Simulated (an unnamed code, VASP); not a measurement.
H: VASP beside the unnamed code

```
H
1.0
     9.00000    0.00000    0.00000
     0.00000    9.50000    0.00000
     0.00000    0.00000   10.00000
H
2
Direct
  0.50000 0.50000 0.46209
  0.50000 0.50000 0.53791
```

Alike in both runs: functional PBEsol; k mesh 1 × 1 × 1; no spin polarisation.

The unnamed code relaxed the structure, and its values are those at the end. VASP's run is a single point on that final structure, the one shown.

|  | VASP | unnamed code |
| --- | --- | --- |
| version | VASP 6.6.1 | unnamed code |
| potentials or method | VASP PAW PBE potentials, release 64 (H), cutoff 400 eV | plane waves, PAW |
| occupations | methfessel-paxton of order 1, width 0.02 eV | cold, width 0.02 eV |
| valence electrons in the cell | 2 | 2 |

|  | VASP | unnamed code | unnamed code less VASP |
| --- | --- | --- | --- |
| rms of the force components (eV/Å) | 0.018 | 0.000 | -0.0174 |

VASP's potentials were made for PBE, not for PBEsol. The unnamed code's warnings: stress scf threshold loose.
